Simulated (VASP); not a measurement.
# AcC (P-6m2) in VASP: further runs

AcC is run at these levels: PBEsol; tasks: single point, relaxation of shape and atoms at fixed volume.

All numbers are computed with VASP 6.6.1; they aren't measurements. Logs are shortened: lines on timing, memory, paths and dates and some standing lists are left out, and cuts for length are marked.

## 1. The cell of the first run

The structure is hexagonal, space group P-6m2 (No. 187). The conventional cell has a = 3.775 Å, b = 3.775 Å, c = 3.389 Å, α = 90.00°, β = 90.00°, γ = 120.00°. Ac (site symmetry -6m2) has 6 C at 2.76 Å and 2 Ac at 3.39 Å within 3.6 Å. Within 3.6 Å of C (site symmetry -6m2) lie 6 Ac at 2.76 Å and 2 C at 3.39 Å.

## 2. Single point, PBEsol

The input, INCAR:

```
PREC = Accurate
ENCUT = 520
EDIFF = 1E-7
ISMEAR = 0
SIGMA = 0.05
LREAL = False
LASPH = True
NELM = 100
ALGO = Normal
ISIF = 2
LWAVE = False
LCHARG = False
GGA = PS
NBANDS = 14
```

The input, KPOINTS:

```
regular mesh
0
Gamma
  10 10 10
```

The input, POSCAR:

```
AcC
1.0
    3.7748285890     -0.0000000001      0.0000000000
   -1.8874142944      3.2690974531      0.0000000000
    0.0000000000      0.0000000000      3.3892886372
Ac C
1 1
Direct
    0.0000000000      0.0000000000      0.0000000000
    0.6666666667      0.3333333333      0.5000000000
```

Potentials or basis: VASP PAW PBE potentials, release 64 (Ac, C).

Started as:

```
$ cat potpaw_PBE.64/Ac/POTCAR potpaw_PBE.64/C/POTCAR > POTCAR
$ mpirun -np 1 vasp_std > vasp.out
```

OUTCAR:

```text
PREC = Accurate
   ENCUT = 520
   EDIFF = 1E-7
   ISMEAR = 0
   LREAL = False
   LASPH = True
   NELM = 100
   ISIF = 2
   GGA = PS

 ion  position               nearest neighbor table
   1  0.000  0.000  0.000-   2 2.76   2 2.76   2 2.76   2 2.76   2 2.76   2 2.76
   2  0.667  0.333  0.500-   1 2.76   1 2.76   1 2.76   1 2.76   1 2.76   1 2.76

  LATTYP: Found a hexagonal cell.
 ALAT       =     3.7748285890
 C/A-ratio  =     0.8978655738

  Lattice vectors:

 A1 = (   3.7748285890,  -0.0000000001,   0.0000000000)
 A2 = (  -1.8874142944,   3.2690974531,   0.0000000000)
 A3 = (   0.0000000000,   0.0000000000,   3.3892886372)

Analysis of symmetry for initial positions (statically):
=====================================================================
 Subroutine PRICEL returns:
 Original cell was already a primitive cell.

 Routine SETGRP: Setting up the symmetry group for a
 hexagonal supercell.

 Subroutine GETGRP returns: Found 12 space group operations
 (whereof 12 operations were pure point group operations)
 out of a pool of 24 trial point group operations.

The static configuration has the point symmetry D_3h.

Analysis of symmetry for dynamics (positions and initial velocities):
=====================================================================
 Subroutine PRICEL returns:
 Original cell was already a primitive cell.

 Routine SETGRP: Setting up the symmetry group for a
 hexagonal supercell.

 Subroutine GETGRP returns: Found 12 space group operations
 (whereof 12 operations were pure point group operations)
 out of a pool of 24 trial point group operations.

The dynamic configuration has the point symmetry D_3h.

 Subroutine INISYM returns: Found 12 space group operations
 (whereof 12 operations are pure point group operations),
 and found     1 'primitive' translations

----------------------------------------------------------------------------------------

                                     Primitive cell

  volume of cell :      41.8248

  direct lattice vectors                    reciprocal lattice vectors
     3.774828589 -0.000000000  0.000000000     0.264912691  0.152947414  0.000000000
    -1.887414294  3.269097453  0.000000000     0.000000000  0.305894827  0.000000000
     0.000000000  0.000000000  3.389288637     0.000000000  0.000000000  0.295047164

  length of vectors
     3.774828589  3.774828589  3.389288637     0.305894827  0.305894827  0.295047164

  position of ions in fractional coordinates (direct lattice)
     0.000000000  0.000000000  0.000000000
     0.666666667  0.333333333  0.500000000

  ion indices of the primitive-cell ions
   primitive index   ion index
                 1           1
                 2           2

----------------------------------------------------------------------------------------

 KPOINTS: regular mesh

Automatic generation of k-mesh.
 Grid dimensions read from file:
 generate k-points for:   10   10   10

 Generating k-lattice:

  Cartesian coordinates                     Fractional coordinates (reciprocal lattice)
     0.026491269  0.015294741  0.000000000     0.100000000 -0.000000000  0.000000000
     0.000000000  0.030589483  0.000000000     0.000000000  0.100000000  0.000000000
     0.000000000  0.000000000  0.029504716     0.000000000  0.000000000  0.100000000

  Length of vectors
     0.030589483  0.030589483  0.029504716

  Shift w.r.t. Gamma in fractional coordinates (k-lattice)
     0.000000000  0.000000000  0.000000000

 Subroutine IBZKPT returns following result:
 ===========================================

 Found     84 irreducible k-points:

 Following reciprocal coordinates:
            Coordinates               Weight
  0.000000  0.000000  0.000000      1.000000
  0.100000  0.000000  0.000000      6.000000
  0.200000  0.000000  0.000000      6.000000
  0.300000  0.000000  0.000000      6.000000
  0.400000  0.000000  0.000000      6.000000
  0.500000  0.000000  0.000000      3.000000
[... 16 lines left out ...]
  0.300000  0.100000  0.100000     24.000000
  0.400000  0.100000  0.100000     24.000000
 [... further k-points ...]
   k-points           NKPTS =     84   k-points in BZ     NKDIM =     84   number of bands    NBANDS=     14
   number of dos      NEDOS =    301   number of ions     NIONS =      2
   total plane-waves  NPLWV =  21952
   dimension x,y,z NGX =    28 NGY =   28 NGZ =   28
   dimension x,y,z NGXF=    56 NGYF=   56 NGZF=   56
   ions per type =               1   1
   NGX,Y,Z   is equivalent  to a cutoff of  12.33, 12.33, 13.73 a.u.
   NGXF,Y,Z  is equivalent  to a cutoff of  24.66, 24.66, 27.47 a.u.
 SYSTEM =  unknown system
   PREC   = accura    normal or accurate (medium, high low for compatibility)
   ISTART =      0    job   : 0-new  1-cont  2-samecut
   ICHARG =      2    charge: 1-file 2-atom 10-const
   ISPIN  =      1    spin polarized calculation?
   LNONCOLLINEAR =      F non collinear calculations
   LSORBIT =      F    spin-orbit coupling
   LASPH  =      T    aspherical Exc in radial PAW
   ENCUT  =  520.0 eV  38.22 Ry    6.18 a.u.   7.02  7.02  6.30*2*pi/ulx,y,z
   NELM   =    100;   NELMIN=  2; NELMDL= -5     # of ELM steps
   EDIFF  = 0.1E-06   stopping-criterion for ELM
   LREAL  =      F    real-space projection
   EDIFFG = 0.1E-05   stopping-criterion for IOM
   NSW    =      0    number of steps for IOM
   IBRION =     -1    ionic relax: 0-MD 1-quasi-New 2-CG
   NFREE  =      0    steps in history (QN), initial steepest desc. (CG)
   ISIF   =      2    stress and relaxation
   ISYM   =      2    0-nonsym 1-usesym 2-fastsym
   POTIM  = 0.5000    time-step for ionic-motion
   TEBEG  =    0.0;   TEEND  =   0.0 temperature during run
   PSTRESS=    0.0 pullay stress
   NELECT =      15.0000    total number of electrons
   NUPDOWN=      -1.0000    fix difference up-down
   EMIN   =  10.00;   EMAX   =-10.00  energy-range for DOS
   EFERMI =   0.00;   METHOD = LEGACY
   ISMEAR =     0;   SIGMA  =   0.05  broadening in eV -4-tet -1-fermi 0-gaus
   EFERMI_NEDOS =   21; number of points for ismear=-14 and -15
   IALGO  =     38    algorithm
   IMIX   =      4    mixing-type and parameters
     AMIX     =   0.40;   BMIX     =  1.00
     AMIX_MAG =   1.60;   BMIX_MAG =  1.00
  volume/ion in A,a.u.               =      20.91       141.12
  Fermi-wavevector in a.u.,A,eV,Ry     =   1.163128  2.197992 18.406857  1.352866
  Thomas-Fermi vector in A             =   2.299681
   LORBIT       =      0    0 simple, 1 ext, 2 COOP (PROOUT), +10 PAW based schemes
   GGA     = PS    functional components
   LHFCALC =     F    Hartree Fock is set to
   AEXX    =    0.0000 exact exchange contribution
   IVDW    =     0    specifies the selected vdW correction
   LEPSILON=     F    determine dielectric tensor
   LRPA    =     F    only Hartree local field effects (RPA)
 non-spin polarized calculation
 Gauss-broadening in eV      SIGMA  =   0.05
  energy-cutoff  :      520.00
  volume of cell :       41.82
 maximum number of plane-waves:      1147
 NGX is ok and might be reduce to    28
   NGX = 13   NGY = 13   NGZ = 13

 number of electron      14.9999999 magnetization

 Free energy of the ion-electron system (eV)
  ---------------------------------------------------
  ext. energy  EPLUGINS =         0.00000000
  ---------------------------------------------------
  free energy    TOTEN  =       -12.69869009 eV

  energy without entropy =      -12.69412746  energy(sigma->0) =      -12.69640878

 E-fermi :   6.8378     XC(G=0): -10.8828

 val. band max:        6.8147089750   @ k =   0.4000   0.0000   0.3000
 cond. band min:       6.8415550103   @ k =   0.4000   0.2000   0.0000
 fundamental gap:      0.0268460353
 Fermi energy:         6.8378292188

 k-point     1 :       0.0000    0.0000    0.0000
  band No.  band energies     occupation
      1     -27.2640      2.00000
      2      -6.4211      2.00000
      3      -6.4211      2.00000
      4      -6.0775      2.00000
      5      -2.4570      2.00000
      6       5.9900      2.00000
      7       5.9900      2.00000
      8       6.7894      1.82887
      9       8.0616      0.00000
     10       8.8709      0.00000
     11      11.9680      0.00000
     12      11.9680      0.00000
     13      13.5651      0.00000
     14      13.5651      0.00000

 k-point     2 :       0.1000    0.0000    0.0000
  band No.  band energies     occupation
      1     -27.2510      2.00000
      2      -6.7177      2.00000
      3      -6.4682      2.00000
      4      -6.0497      2.00000
      5      -2.1733      2.00000
      6       5.6123      2.00000
      7       6.1384      2.00000
      8       6.9761      0.00009
      9       7.8929      0.00000
     10       9.4645      0.00000
     11      11.6328      0.00000
     12      11.9056      0.00000
     13      13.5016      0.00000
     14      13.5987      0.00000

 k-point     3 :       0.2000    0.0000    0.0000
  band No.  band energies     occupation
      1     -27.2166      2.00000
      2      -7.3523      2.00000
      3      -6.5883      2.00000
      4      -5.9758      2.00000
      5      -1.5863      2.00000
      6       5.0322      2.00000
      7       6.5189      2.00000
      8       7.4459      0.00000
      9       7.4828      0.00000
     10      10.2011      0.00000
     11      11.5091      0.00000
     12      11.8270      0.00000
     13      13.3006      0.00000
     14      13.6981      0.00000
[... 324 lines left out ...]
 k-point    23 :       0.3000    0.1000    0.1000
  band No.  band energies     occupation
      1     -27.1292      2.00000
      2      -8.1556      2.00000
      3      -6.8840      2.00000
      4      -6.1673      2.00000
      5      -0.6895      2.00000
      6       4.7379      2.00000
      7       6.4377      2.00000
      8       7.0121      0.00000
      9       8.2491      0.00000
     10      10.4891      0.00000
     11      11.8829      0.00000
     12      12.6374      0.00000
     13      13.0293      0.00000
     14      13.8980      0.00000

 k-point    24 :       0.4000    0.1000    0.1000
  band No.  band energies     occupation
      1     -27.1049      2.00000
      2      -8.4199      2.00000
      3      -6.9847      2.00000
      4      -6.0996      2.00000
      5      -0.5351      2.00000
      6       4.6574      2.00000
      7       6.4705      2.00000
      8       6.9962      0.00001
      9       8.1449      0.00000
     10      11.1126      0.00000
     11      12.0219      0.00000
     12      12.5171      0.00000
     13      13.0579      0.00000
     14      14.0156      0.00000

 [... further k-points ...]
[... 5 lines left out ...]
  --------------------------------------------------------------------------------------
  -------------------------------------------------------------------------------------
  Total       -0.0857234     -0.0857234     -0.0496187     -0.0000000     -0.0000000     -0.0000000
  in kB       -3.2837965     -3.2837965     -1.9007396     -0.0000000     -0.0000000     -0.0000000
  external PRESSURE =      -2.8227775 kB  Pullay stress =       0.0000000 kB

 VOLUME and BASIS-vectors are now :
 -----------------------------------------------------------------------------
  energy-cutoff  :      520.00
  volume of cell :       41.82
      direct lattice vectors                 reciprocal lattice vectors
     3.774828589 -0.000000000  0.000000000     0.264912691  0.152947414  0.000000000
    -1.887414294  3.269097453  0.000000000     0.000000000  0.305894827  0.000000000
     0.000000000  0.000000000  3.389288637     0.000000000  0.000000000  0.295047164

 POSITION                                       TOTAL-FORCE (eV/Angst)
 -----------------------------------------------------------------------------------
      0.00000      0.00000      0.00000         0.000000     -0.000000      0.000000
      1.88741      1.08970      1.69464        -0.000000      0.000000      0.000000
 -----------------------------------------------------------------------------------
    total drift:                               -0.000000      0.000000      0.000000

  FREE ENERGIE OF THE ION-ELECTRON SYSTEM (eV)
  ---------------------------------------------------
  free  energy   TOTEN  =       -12.6986900945 eV

  energy  without entropy=      -12.6941274580  energy(sigma->0) =      -12.69640878
```

Run time: 32 s. Hardware: 1 thread of AMD EPYC 9R14 (Zen 4), shared host; peak memory 0.18 GiB.

Results:

```yaml
Free_energy: -12.6987 eV
Pressure: -0.3 GPa
Band_gap_on_the_k_mesh: zero (an odd number of electrons rules out a gap without spin polarisation)
```

Caveat: the PAW data sets were made with another functional, which shifts forces and pressure a little; spin-orbit coupling is left out, which moves the levels of the heavy elements; an odd number of electrons without spin polarisation forces a metal; a magnetic or distorted state may lie lower.

(Part 1 of 2 ends here.)

The gap in the log of VASP goes by the Fermi energy; the results here count the filled bands.